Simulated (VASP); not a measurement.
Crystal: ZrB2.

```
Zr B
1.0
     4.10726    0.00000    0.00000
    -2.05363    3.55699    0.00000
     0.00000    0.00000    2.34644
Zr B
1 2
Cartesian
  0.0000 0.0000 0.0000
  2.0536 1.1857 1.1732
  0.0000 2.3713 1.1732
```

The cell was generated, and may not be a known phase.

| Quantity | Value |
| --- | --- |
| Program | VASP 6.6.1 |
| Task | relaxation of cell and atoms |
| Functional | PBE |
| Potentials or basis | VASP PAW PBE potentials, release 64 (Zr_sv, B) |
| Cutoff | 500 eV |
| k mesh | 6 × 6 × 8 |
| Occupations | gaussian, width 0.2 eV |
| Spin | no spin polarisation |

At the start: pressure 2.2 GPa; volume 11.43 Å³/atom.

Q: Where does the relaxation end?

A: Over 10 steps the energy falls by 1910.4 meV/atom and the volume is 10.25 Å³/atom (-10.3 %); space group P6/mmm (No. 191, to 0.1 Å) before and after.

Step by step:
| step | energy change (eV) | largest force (eV/Å) | pressure (GPa) | volume (Å³) |
| --- | --- | --- | --- | --- |
| 1 | 0.0000 | 0.0000 | 2.18 | 34.28 |
| 2 | -2.4295 | 0.0000 | -12.55 | 34.40 |
| 3 | -4.4624 | 0.0000 | 25.23 | 28.54 |
| 4 | -5.4169 | 0.0000 | -12.38 | 32.54 |
| 5 | -5.6701 | 0.0000 | 0.08 | 30.82 |
| 6 | -5.7124 | 0.0000 | -5.54 | 31.49 |
| 7 | -5.7223 | 0.0000 | -4.46 | 31.35 |
| 8 | -5.6891 | 0.0000 | 10.41 | 29.58 |
| 9 | -5.7296 | 0.0000 | -0.36 | 30.81 |
| 10 | -5.7313 | 0.0000 | 0.13 | 30.74 |

Final structure:
```
Zr B
1.0
     3.18362    0.00000    0.00000
    -1.59181    2.75710    0.00000
     0.00000    0.00000    3.50174
Zr B
1 2
Direct
  0.00000 0.00000 0.00000
  0.66667 0.33333 0.50000
  0.33333 0.66667 0.50000
```

Caveat: a cell axis changed by over 15 % at a fixed basis, so the end point is rough.

Timing: the PBE cell relaxation behind this (3 atoms in its input) took 1.7 min of wall time on one MPI rank of Intel Xeon 8481C. Launch command: `mpirun -np 1 vasp_std > vasp.out`. The host was shared, so the time is rough.
